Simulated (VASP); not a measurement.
A run of VASP 6.6.1 is set up as follows.

INCAR

```
PREC = Accurate
ENCUT = 600
EDIFF = 1E-6
ISMEAR = -1
SIGMA = 0.1
LREAL = False
LASPH = True
NELM = 200
ALGO = Normal
ISIF = 2
LWAVE = False
LCHARG = True
LNONCOLLINEAR = True
MAGMOM = 0 0 0 0 0 0 0 0 0
LORBIT = 11
LSORBIT = True
GGA_COMPAT = False
LORBMOM = True
LMAXMIX = 4
GGA = PE
LVHAR = True
NBANDS = 30
```

File KPOINTS:

```
regular mesh
0
Gamma
  7 7 7
```

Contents of POSCAR:

```
CoSi2
1.0
    0.0000000000      2.6564200000      2.6564200000
    2.6564200000      0.0000000000      2.6564200000
    2.6564200000      2.6564200000      0.0000000000
Co Si
1 2
Direct
    0.0000000000      0.0000000000      0.0000000000
    0.7500000000      0.7500000000      0.7500000000
    0.2500000000      0.2500000000      0.2500000000
```

Potentials or basis: VASP PAW PBE potentials, release 64 (Co, Si).

Run with:

```bash
$ cat potpaw_PBE.64/Co/POTCAR potpaw_PBE.64/Si/POTCAR > POTCAR
$ mpirun -np 1 vasp_ncl > vasp.out
```

Question: Predict the pressure.

Answer: 4.9 GPa.

Question: Estimate the net moment.

Answer: 0.00 μB per cell.

Moments on the atoms (μB; x, y, z):
```
Co  0.00 0.00 0.00
Si  0.00 0.00 0.00
Si  0.00 0.00 0.00
```

Caveat: the cell stands under pressure.

The PBE single point with spin-orbit coupling behind this (3 atoms in its input) took 72 s of wall time on one MPI rank of Intel Xeon 8481C. The host was shared with other jobs, which can slow a run.
